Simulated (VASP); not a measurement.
# BeTe (R3m) in VASP: notebook

The runs below take BeTe through single point, with PBEsol.

All numbers are computed with VASP 6.6.1; they aren't measurements. Logs are shortened: lines on timing, memory, paths and dates and some standing lists are left out, and cuts for length are marked.

### Step 1. The cell of the first run

Symmetry: R3m, No. 160, trigonal system. Conventional cell: a = 3.904 Å, b = 3.904 Å, c = 9.769 Å, α = 90.00°, β = 90.00°, γ = 120.00°. Within 3.2 Å of Be (site symmetry 3m) lie 4 Te at 2.40 to 2.42 Å. Te (site symmetry 3m) has 4 Be at 2.40 to 2.42 Å within 3.2 Å.

### Step 2. Single point, PBEsol, non-collinear spin, zero start, spin-orbit coupling

INCAR reads:

```
SYSTEM = BeTe
ALGO = Normal ; EDIFF = 1E-6
ENCUT = 600 ; GGA = PS
GGA_COMPAT = .False. ; ISIF = 2
ISMEAR = 0 ; LASPH = .True.
LCHARG = .False. ; LORBIT = 11
LORBMOM = .True. ; LREAL = .False.
LSORBIT = .True. ; LWAVE = .False.
MAGMOM = 0 0 0 0 0 0 ; NBANDS = 20
NELM = 200 ; PREC = Accurate
SIGMA = 0.01
```

KPOINTS reads:

```
k-points
0
Gamma
  9 9 9
  0 0 0
```

POSCAR reads:

```
BeTe
1.0
    0.0397870588      2.8002963141      2.8002963141
    2.8002963141      0.0397870588      2.8002963141
    2.8002963141      2.8002963141      0.0397870588
Be Te
1 1
Direct
    0.0009587259      0.0009587259      0.0009587259
    0.2490412741      0.2490412741      0.2490412741
```

Potentials or basis: VASP PAW PBE potentials, release 64 (Be, Te).

Started as:

```
> cat potpaw_PBE.64/Be/POTCAR potpaw_PBE.64/Te/POTCAR > POTCAR
> mpirun -np 1 vasp_ncl > vasp.out
```

OUTCAR:

```text
SYSTEM = BeTe
   EDIFF = 1E-6
   ENCUT = 600
   GGA = PS
   ISIF = 2
   ISMEAR = 0
   LASPH = .True.
   LORBIT = 11
   LREAL = .False.
   LSORBIT = .True.
   NELM = 200
   PREC = Accurate

 ion  position               nearest neighbor table
   1  0.001  0.001  0.001-   2 2.40   2 2.40   2 2.40   2 2.42
   2  0.249  0.249  0.249-   1 2.40   1 2.40   1 2.40   1 2.42

  LATTYP: Found a trigonal (rhomboedric) cell.
 ALAT       =     3.9604168851
 COS(alpha) =     0.5141562634

  Lattice vectors:

 A1 = (   0.0397870588,   2.8002963141,   2.8002963141)
 A2 = (   2.8002963141,   0.0397870588,   2.8002963141)
 A3 = (   2.8002963141,   2.8002963141,   0.0397870588)

Analysis of symmetry for initial positions (statically):
=====================================================================
 Subroutine PRICEL returns:
 Original cell was already a primitive cell.

 Routine SETGRP: Setting up the symmetry group for a
 trigonal (rhombohedral) supercell.

 Subroutine GETGRP returns: Found  6 space group operations
 (whereof  6 operations were pure point group operations)
 out of a pool of 12 trial point group operations.

The static configuration has the point symmetry C_3v.

Analysis of symmetry for dynamics (positions and initial velocities):
=====================================================================
 Subroutine PRICEL returns:
 Original cell was already a primitive cell.

 Routine SETGRP: Setting up the symmetry group for a
 trigonal (rhombohedral) supercell.

 Subroutine GETGRP returns: Found  6 space group operations
 (whereof  6 operations were pure point group operations)
 out of a pool of 12 trial point group operations.

The dynamic configuration has the point symmetry C_3v.

Analysis of structural, dynamic, and magnetic symmetry:
=====================================================================
 Subroutine PRICEL returns:
 Original cell was already a primitive cell.

 Routine SETGRP: Setting up the symmetry group for a
 trigonal (rhombohedral) supercell.

 Subroutine GETGRP returns: Found  6 space group operations
 (whereof  6 operations were pure point group operations)
 out of a pool of 12 trial point group operations.

The overall configuration has the point symmetry C_3v.

 Subroutine INISYM returns: Found  6 space group operations
 (whereof  6 operations are pure point group operations),
 and found     1 'primitive' translations

----------------------------------------------------------------------------------------

                                     Primitive cell

  volume of cell :      42.9820

  direct lattice vectors                    reciprocal lattice vectors
     0.039787059  2.800296314  2.800296314    -0.182403657  0.179848343  0.179848343
     2.800296314  0.039787059  2.800296314     0.179848343 -0.182403657  0.179848343
     2.800296314  2.800296314  0.039787059     0.179848343  0.179848343 -0.182403657

  length of vectors
     3.960416885  3.960416885  3.960416885     0.312988733  0.312988733  0.312988733

  position of ions in fractional coordinates (direct lattice)
     0.000958726  0.000958726  0.000958726
     0.249041274  0.249041274  0.249041274

  ion indices of the primitive-cell ions
   primitive index   ion index
                 1           1
                 2           2

----------------------------------------------------------------------------------------

 KPOINTS: k-points

Automatic generation of k-mesh.
 Grid dimensions read from file:
 generate k-points for:    9    9    9

 Generating k-lattice:

  Cartesian coordinates                     Fractional coordinates (reciprocal lattice)
    -0.020267073  0.019983149  0.019983149     0.111111111  0.000000000 -0.000000000
     0.019983149 -0.020267073  0.019983149     0.000000000  0.111111111 -0.000000000
     0.019983149  0.019983149 -0.020267073     0.000000000  0.000000000  0.111111111

  Length of vectors
     0.034776526  0.034776526  0.034776526

  Shift w.r.t. Gamma in fractional coordinates (k-lattice)
     0.000000000  0.000000000  0.000000000

 Subroutine IBZKPT returns following result:
 ===========================================

 Found    165 irreducible k-points:

 Following reciprocal coordinates:
            Coordinates               Weight
  0.000000  0.000000  0.000000      1.000000
  0.111111 -0.000000 -0.000000      3.000000
 -0.111111  0.000000  0.000000      3.000000
  0.222222  0.000000  0.000000      3.000000
 -0.222222 -0.000000 -0.000000      3.000000
  0.333333  0.000000 -0.000000      3.000000
[... 16 lines left out ...]
  0.222222 -0.111111  0.000000      6.000000
 -0.111111  0.111111  0.000000      6.000000
 [... further k-points ...]
   k-points           NKPTS =    165   k-points in BZ     NKDIM =    165   number of bands    NBANDS=     20
   number of dos      NEDOS =    301   number of ions     NIONS =      2
   total plane-waves  NPLWV =  32768
   dimension x,y,z NGX =    32 NGY =   32 NGZ =   32
   dimension x,y,z NGXF=    64 NGYF=   64 NGZF=   64
   ions per type =               1   1
   NGX,Y,Z   is equivalent  to a cutoff of  13.43, 13.43, 13.43 a.u.
   NGXF,Y,Z  is equivalent  to a cutoff of  26.87, 26.87, 26.87 a.u.
 SYSTEM =  BeTe
   PREC   = accura    normal or accurate (medium, high low for compatibility)
   ISTART =      0    job   : 0-new  1-cont  2-samecut
   ICHARG =      2    charge: 1-file 2-atom 10-const
   ISPIN  =      1    spin polarized calculation?
   LNONCOLLINEAR =      T non collinear calculations
   LSORBIT =      T    spin-orbit coupling
   LASPH  =      T    aspherical Exc in radial PAW
   ENCUT  =  600.0 eV  44.10 Ry    6.64 a.u.   7.91  7.91  7.91*2*pi/ulx,y,z
   NELM   =    200;   NELMIN=  2; NELMDL= -5     # of ELM steps
   EDIFF  = 0.1E-05   stopping-criterion for ELM
   LREAL  =      F    real-space projection
[... 7 lines left out ...]
   TEBEG  =    0.0;   TEEND  =   0.0 temperature during run
   PSTRESS=    0.0 pullay stress
   NELECT =       8.0000    total number of electrons
   NUPDOWN=      -1.0000    fix difference up-down
   EMIN   =  10.00;   EMAX   =-10.00  energy-range for DOS
   EFERMI =   0.00;   METHOD = LEGACY
   ISMEAR =     0;   SIGMA  =   0.01  broadening in eV -4-tet -1-fermi 0-gaus
   EFERMI_NEDOS =   21; number of points for ismear=-14 and -15
   IALGO  =     38    algorithm
   IMIX   =      4    mixing-type and parameters
     AMIX     =   0.40;   BMIX     =  1.00
     AMIX_MAG =   1.60;   BMIX_MAG =  1.00
  volume/ion in A,a.u.               =      21.49       145.03
  Fermi-wavevector in a.u.,A,eV,Ry     =   0.934708  1.766342 11.887122  0.873679
  Thomas-Fermi vector in A             =   2.061540
   LORBIT       =     11    0 simple, 1 ext, 2 COOP (PROOUT), +10 PAW based schemes
   GGA     = PS    functional components
   LHFCALC =     F    Hartree Fock is set to
   AEXX    =    0.0000 exact exchange contribution
   IVDW    =     0    specifies the selected vdW correction
   LEPSILON=     F    determine dielectric tensor
   LRPA    =     F    only Hartree local field effects (RPA)
 Gauss-broadening in eV      SIGMA  =   0.01
  energy-cutoff  :      600.00
  volume of cell :       42.98
 maximum number of plane-waves:      2896
   NGX = 15   NGY = 15   NGZ = 15

 number of electron       8.0000000 magnetization       0.0000000      0.0000000      0.0000000

 number of electron       8.0000000 magnetization      -0.0000000      0.0000000      0.0000000

 number of electron       8.0000000 magnetization      -0.0000000      0.0000000     -0.0000000

 Free energy of the ion-electron system (eV)
  ---------------------------------------------------
  ext. energy  EPLUGINS =         0.00000000
  ---------------------------------------------------
  free energy    TOTEN  =        -8.29093704 eV

  energy without entropy =       -8.29093704  energy(sigma->0) =       -8.29093704

 E-fermi :   5.9242     XC(G=0):  -9.3537

 val. band max:        5.8027909233   @ k =   0.0000   0.0000   0.0000
 cond. band min:       7.2278320605   @ k =  -0.4444  -0.4444   0.0000
 fundamental gap:      1.4250411372
 Fermi energy:         5.9242481201

 k-point     1 :       0.0000    0.0000    0.0000
  band No.  band energies     occupation
      1      -7.1472      1.00000
      2      -7.1472      1.00000
      3       4.8004      1.00000
      4       4.8004      1.00000
      5       5.6761      1.00000
      6       5.6761      1.00000
[... 541 lines left out ...]
     19      14.3902      0.00000
     20      14.4024      0.00000

 [... further k-points ...]
[... 5 lines left out ...]
  --------------------------------------------------------------------------------------
  -------------------------------------------------------------------------------------
  Total        0.4914564      0.4914564      0.4914564     -0.2028637     -0.2028637     -0.2028637
  in kB       18.3192968     18.3192968     18.3192968     -7.5618528     -7.5618528     -7.5618528
  external PRESSURE =      18.3192968 kB  Pullay stress =       0.0000000 kB

 VOLUME and BASIS-vectors are now :
 -----------------------------------------------------------------------------
  energy-cutoff  :      600.00
  volume of cell :       42.98
      direct lattice vectors                 reciprocal lattice vectors
     0.039787059  2.800296314  2.800296314    -0.182403657  0.179848343  0.179848343
     2.800296314  0.039787059  2.800296314     0.179848343 -0.182403657  0.179848343
     2.800296314  2.800296314  0.039787059     0.179848343  0.179848343 -0.182403657

 POSITION                                       TOTAL-FORCE (eV/Angst)
 -----------------------------------------------------------------------------------
      0.00541      0.00541      0.00541         0.000871      0.000871      0.000871
      1.40469      1.40469      1.40469        -0.000871     -0.000871     -0.000871
 -----------------------------------------------------------------------------------
    total drift:                                0.000048      0.000048      0.000048

  FREE ENERGIE OF THE ION-ELECTRON SYSTEM (eV)
  ---------------------------------------------------
  free  energy   TOTEN  =        -8.2909370376 eV

  energy  without entropy=       -8.2909370376  energy(sigma->0) =       -8.29093704

 orbital moment (x)

 # of ion     p       d       tot
 ----------------------------------------
  1        -0.000   0.000  -0.000
  2         0.000  -0.000   0.000
 ----------------------------------------
            0.000  -0.000   0.000

 orbital moment (y)

 # of ion     p       d       tot
 ----------------------------------------
  1        -0.000   0.000  -0.000
  2        -0.000   0.000  -0.000
 ----------------------------------------
           -0.000   0.000  -0.000

 orbital moment (z)

 # of ion     p       d       tot
 ----------------------------------------
  1        -0.000   0.000  -0.000
  2         0.000   0.000   0.000
 ----------------------------------------
           -0.000   0.000   0.000

 Spin-Orbit-Coupling matrix elements

 Ion:    1  E_soc:     -0.0000088
 l=   1
     0.0000000    -0.0000015    -0.0000015
    -0.0000015     0.0000000    -0.0000015
    -0.0000015    -0.0000015     0.0000000
 l=   2
     0.0000000     0.0000000     0.0000000     0.0000000     0.0000000
     0.0000000     0.0000000     0.0000000     0.0000000     0.0000000
     0.0000000     0.0000000     0.0000000     0.0000000     0.0000000
     0.0000000     0.0000000     0.0000000     0.0000000     0.0000000
     0.0000000     0.0000000     0.0000000     0.0000000     0.0000000
 l=   3
     0.0000000     0.0000000     0.0000000     0.0000000     0.0000000     0.0000000     0.0000000
     0.0000000     0.0000000     0.0000000     0.0000000     0.0000000     0.0000000     0.0000000
     0.0000000     0.0000000     0.0000000     0.0000000     0.0000000     0.0000000     0.0000000
     0.0000000     0.0000000     0.0000000     0.0000000     0.0000000     0.0000000     0.0000000
     0.0000000     0.0000000     0.0000000     0.0000000     0.0000000     0.0000000     0.0000000
     0.0000000     0.0000000     0.0000000     0.0000000     0.0000000     0.0000000     0.0000000
     0.0000000     0.0000000     0.0000000     0.0000000     0.0000000     0.0000000     0.0000000

 Ion:    2  E_soc:     -0.1728804
 l=   1
     0.0000000    -0.0286786    -0.0286786
    -0.0286786     0.0000000    -0.0286786
    -0.0286786    -0.0286786     0.0000000
 l=   2
     0.0000000    -0.0000565     0.0000000    -0.0000565    -0.0000784
    -0.0000565     0.0000000    -0.0000588    -0.0000565    -0.0000196
     0.0000000    -0.0000588     0.0000000    -0.0000588     0.0000000
    -0.0000565    -0.0000565    -0.0000588     0.0000000    -0.0000196
    -0.0000784    -0.0000196     0.0000000    -0.0000196     0.0000000
 l=   3
     0.0000000     0.0000000     0.0000000     0.0000000     0.0000000     0.0000000     0.0000000
     0.0000000     0.0000000     0.0000000     0.0000000     0.0000000     0.0000000     0.0000000
     0.0000000     0.0000000     0.0000000     0.0000000     0.0000000     0.0000000     0.0000000
     0.0000000     0.0000000     0.0000000     0.0000000     0.0000000     0.0000000     0.0000000
     0.0000000     0.0000000     0.0000000     0.0000000     0.0000000     0.0000000     0.0000000
     0.0000000     0.0000000     0.0000000     0.0000000     0.0000000     0.0000000     0.0000000
     0.0000000     0.0000000     0.0000000     0.0000000     0.0000000     0.0000000     0.0000000

 total charge

# of ion       s       p       d       tot
------------------------------------------
    1        0.380   0.603   0.000   0.982
    2        1.332   2.157   0.036   3.526
--------------------------------------------------
tot          1.712   2.759   0.036   4.508

 magnetization (x)

# of ion       s       p       d       tot
------------------------------------------
    1        0.000  -0.000   0.000   0.000
    2        0.000   0.000  -0.000  -0.000
--------------------------------------------------
tot          0.000  -0.000  -0.000  -0.000

 magnetization (y)

# of ion       s       p       d       tot
------------------------------------------
    1        0.000   0.000   0.000   0.000
    2       -0.000   0.000   0.000   0.000
--------------------------------------------------
tot         -0.000   0.000   0.000   0.000

 magnetization (z)

# of ion       s       p       d       tot
------------------------------------------
    1        0.000   0.000   0.000   0.000
    2        0.000   0.000   0.000   0.000
--------------------------------------------------
tot          0.000   0.000   0.000   0.000
```

Wall time 7.2 min (1 thread of Oxide Virtual Turin-like, shared host); peak memory 0.44 GiB.

Results:

```
Free energy                                           : -8.2909 eV
Pressure                                              : 1.8 GPa
Net moment                                            : 0.00 μB per cell
Valence electrons inside the program's atomic spheres : Be 0.98; Te 3.53
```

Moments on the atoms (μB; x, y, z):
```
Be  0.00 0.00 0.00
Te  0.00 0.00 0.00
```

Caveat: the PAW data sets were made with another functional, which shifts forces and pressure a little.

### Step 3. Single point, PBEsol, non-collinear spin, zero start, spin-orbit coupling

INCAR reads:

```
  PREC = Accurate
  ENCUT = 600
  EDIFF = 1E-6
  ISMEAR = 0
  SIGMA = 0.01
  LREAL = False
  LASPH = True
  NELM = 200
  ALGO = Normal
  ISIF = 2
  LWAVE = False
  LCHARG = False
  MAGMOM = 0 0 0 0 0 0
  LORBIT = 11
  LSORBIT = True
  GGA_COMPAT = False
  LORBMOM = True
  GGA = PS
  NBANDS = 20
```

KPOINTS reads:

```
regular mesh
0
Gamma
  9 9 9
```

POSCAR is that of step 2.

Potentials or basis: VASP PAW PBE potentials, release 64 (Be, Te).

Started as:

```
> cat potpaw_PBE.64/Be/POTCAR potpaw_PBE.64/Te/POTCAR > POTCAR
> mpirun -np 1 vasp_ncl > vasp.out
```

Run time: 7.5 min. Hardware: 1 thread of Oxide Virtual Turin-like, shared host; peak memory 0.44 GiB.

Results (log left out):

| Quantity | Value |
| --- | --- |
| Free energy | -8.2909 eV |
| Pressure | 1.8 GPa |
| Net moment | 0.00 μB per cell |
| Valence electrons inside the program's atomic spheres | Be 0.98; Te 3.53 |

Stress tensor (GPa, compression positive):
```
 1.83 -0.76 -0.76
-0.76  1.83 -0.76
-0.76 -0.76  1.83
```

Moments on the atoms (μB; x, y, z):
```
Be  0.00 0.00 0.00
Te  0.00 0.00 0.00
```

Caveat: the PAW data sets were made with another functional, which shifts forces and pressure a little.
